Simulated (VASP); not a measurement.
Write the native input for VASP 6.6.1 that does the following.

* Task: relaxation of cell and atoms
* Functional: PBE
* Potentials or basis: VASP PAW PBE potentials, release 64 (K_sv, Mn_pv, Os, C, N)
* Cutoff: 600 eV
* k mesh: 6 × 6 × 6
* Occupations: gaussian, width 0.1 eV
* Spin: collinear spin, ferromagnetic start
* Starting moments: [0.0, 0.0, 0.87, 0.0, 0.0, 0.0, 0.0, 0.0, 0.0, 0.0, 0.0, 0.0, 0.0, 0.0, 0.0, 0.0] μB
* Dipole correction: no
* Further INCAR settings: ALGO = Normal; EDIFF = 1e-07; IBRION = 2; EDIFFG = -0.01; NSW = 100; ISIF = 3

The structure of K2MnOsC6N6 lies in POSCAR:

```
K2MnOsC6N6
1.0
    0.0000000000      5.1330322830      5.1330322830
    5.1330322830      0.0000000000      5.1330322830
    5.1330322830      5.1330322830      0.0000000000
K Mn Os C N
2 1 1 6 6
Direct
    0.2500000000      0.2500000000      0.2500000000
    0.7500000000      0.7500000000      0.7500000000
    0.5000000000      0.5000000000      0.5000000000
    0.0000000000      0.0000000000      0.0000000000
    0.8029791081      0.1970208919      0.1970208919
    0.1970208919      0.8029791081      0.1970208919
    0.1970208919      0.1970208919      0.8029791081
    0.1970208919      0.8029791081      0.8029791081
    0.8029791081      0.1970208919      0.8029791081
    0.8029791081      0.8029791081      0.1970208919
    0.6880973839      0.3119026161      0.3119026161
    0.3119026161      0.6880973839      0.3119026161
    0.3119026161      0.3119026161      0.6880973839
    0.3119026161      0.6880973839      0.6880973839
    0.6880973839      0.3119026161      0.6880973839
    0.6880973839      0.6880973839      0.3119026161
```

The input as run:

INCAR

```
PREC     = Accurate       # precision mode
ENCUT    = 600            # plane-wave cutoff, eV
EDIFF    = 1E-7           # SCF threshold, eV
ISMEAR   = 0              # smearing method
SIGMA    = 0.1            # smearing width, eV
LREAL    = False          # projectors in reciprocal space
LASPH    = True           # aspherical terms in the spheres
NELM     = 200            # most SCF steps
ALGO     = Normal         # electronic algorithm
ISIF     = 3              # what is computed and relaxed
LWAVE    = False          # write WAVECAR
LCHARG   = False          # write CHGCAR
ISPIN    = 2              # spin polarisation
MAGMOM   = 0 0 0.87 0 0 0 0 0 0 0 0 0 0 0 0 0 # initial moments
LORBIT   = 11             # projections on sites
LMAXMIX  = 4              # l up to which the mixer works
GGA      = PE             # functional
IBRION   = 2              # ionic algorithm
NSW      = 100            # ionic steps
EDIFFG   = -0.01          # ionic threshold
GGA_COMPAT= False        
NELMIN   = 4            
KPAR     = 4
```

KPOINTS

```
Automatic mesh
0
Gamma
  6 6 6
```

Potentials or basis: VASP PAW PBE potentials, release 64 (K_sv, Mn_pv, Os, C, N).

Run with:

```console
$ cat potpaw_PBE.64/K_sv/POTCAR potpaw_PBE.64/Mn_pv/POTCAR potpaw_PBE.64/Os/POTCAR potpaw_PBE.64/C/POTCAR potpaw_PBE.64/N/POTCAR > POTCAR
$ mpirun -np 4 vasp_std > vasp.out
```

Results of the run:

```
Relaxed volume                                        : 16.96 Å³/atom
Relaxed cell                                          : a = 7.267 Å, b = 7.267 Å, c = 7.267 Å, α = 60.00°, β = 60.00°, γ = 60.00°
Space group after relaxing (to 0.1 Å)                 : Fm-3m (No. 225)
Energy gained by relaxing                             : 0.2 meV/atom
Ionic steps                                           : 5
Pressure after relaxing                               : 0.0 GPa
Largest force after relaxing                          : 0.005 eV/Å
Band gap on the k mesh                                : zero (filled and empty bands overlap)
Net moment                                            : 1.00 μB per cell
Site moments                                          : K +0.00; Mn +0.91; Os +0.11; C -0.00; N -0.01 μB
Valence electrons inside the program's atomic spheres : K 7.53; Mn 11.93; Os 7.94; C 2.59; N 3.89
```

Caveat: spin-orbit coupling is left out, which moves the levels of the heavy elements; a cell with one magnetic atom can't hold antiferromagnetic order, which such compounds often take.

It took 15 min on 4 MPI ranks on Intel(R) Xeon(R) Platinum 8488C (Sapphire Rapids), on a shared host, peak memory 1.1 GiB a rank.
